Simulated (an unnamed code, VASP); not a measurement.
TiAl in VASP and in the unnamed code

```
Ti Al
1.0
     4.01255    0.00000    0.00000
     0.00000    4.01255    0.00000
     0.00000    0.00000   30.49056
Ti Al
4 4
Direct
  0.78735 0.00000 0.55705
  0.28726 0.00000 0.62054
  0.78728 0.00000 0.68451
  0.28748 0.00000 0.74741
  0.28736 0.50000 0.55569
  0.78722 0.50000 0.62017
  0.28728 0.50000 0.68592
  0.78749 0.50000 0.74899
```

Alike in both runs: task single point; functional PBEsol; k mesh 9 × 9 × 1; occupations gaussian, width 0.1 eV; no spin polarisation.

|  | VASP | unnamed code |
| --- | --- | --- |
| version | VASP 6.6.1 | unnamed code |
| potentials or method | VASP PAW PBE potentials, release 64 (Ti_sv, Al) | scalar-relativistic, plane waves, PAW |
| plane-wave cutoff (eV) | 520 | 420 |
| valence electrons in the cell | 60 | 60 |

```tsv
	VASP	unnamed code	unnamed code less VASP
gap on the k mesh at the Fermi level (eV)	none	none	-
rms of the force components (eV/Å)	0.077	0.078	+0.0013
```

VASP's potentials were made for PBE, not for PBEsol. A gap of «none» marks a metal or a gap that the smearing closes. The functional is the same, so the differences come from potentials, cutoffs and numerics.

How long it took:

|  | VASP | unnamed code |
| --- | --- | --- |
| wall time | not given | 20 s |
| run on | 1 core | 4 threads |
| processor | AMD EPYC 9R45 (Zen 5) | Arm Neoverse V1 |
| launch command | `mpirun -np 1 vasp_std > vasp.out` | `dft run input.yaml --threads 4 --pin off --max-ram 10240MiB --backend cpu --events-out ev --progress --plain --runs-dir out` |

Each time is that of a single run on a shared host, so it is rough. A time includes anything else that the run computed. The unnamed code was a development build.
